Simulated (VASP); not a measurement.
Write the native input for VASP 6.6.1 that does the following.

```
Task                   : single point
Functional             : BLYP
Potentials or basis    : VASP PAW PBE potentials, release 64 (Ba_sv, Ti_sv, O)
Cutoff                 : 520 eV
k mesh                 : 7 × 7 × 7
Occupations            : fermi-dirac, width 0.05 eV
Spin                   : no spin polarisation
Dipole correction      : no
Further INCAR settings : ALGO = Normal; EDIFF = 1e-07; NBANDS = 28
```

The structure of BaTiO3 lies in POSCAR:

```
BaTiO3
1.0
    3.9729389878      0.0000000000      0.0000000000
    0.0000000000      2.9599828291      3.0046032554
    0.0000000000     -2.9599828291      3.0046032554
Ba Ti O
1 1 3
Direct
    0.0000000000      0.0180658585      0.0180658585
    0.5000000000      0.5345659826      0.5345659826
    0.5000000000      0.9679855591      0.4939194035
    0.5000000000      0.4939194035      0.9679855591
    0.0000000000      0.4823431963      0.4823431963
```

One way to write it, as run:

INCAR

```
PREC = Accurate
ENCUT = 520
EDIFF = 1E-7
ISMEAR = -1
SIGMA = 0.05
LREAL = False
LASPH = True
NELM = 100
ALGO = Normal
ISIF = 2
LWAVE = False
LCHARG = True
GGA = B5
ALDAX = 1.0
AGGAX = 1.0
AGGAC = 1.0
ALDAC = 0.0
LELF = True
LVHAR = True
NBANDS = 28
```

KPOINTS

```
Automatic mesh
0
Gamma
  7 7 7
```

Potentials or basis: VASP PAW PBE potentials, release 64 (Ba_sv, Ti_sv, O).

The run is started by

```sh
$ cat potpaw_PBE.64/Ba_sv/POTCAR potpaw_PBE.64/Ti_sv/POTCAR potpaw_PBE.64/O/POTCAR > POTCAR
$ mpirun -np 1 vasp_std > vasp.out
```

It gave:

```yaml
Pressure: 1.6 GPa
Largest_force: 0.184 eV/Å
Band_gap_on_the_k_mesh: 2.66 eV (least direct gap 3.19 eV)
```

Caveat: the PAW data sets were made with another functional, which shifts forces and pressure a little; spin-orbit coupling is left out, which moves the levels of the heavy elements.

Run time: 67 s on 1 thread of Intel(R) Xeon(R) 6975P-C (Granite Rapids), with other jobs on the host, peak memory 0.26 GiB.
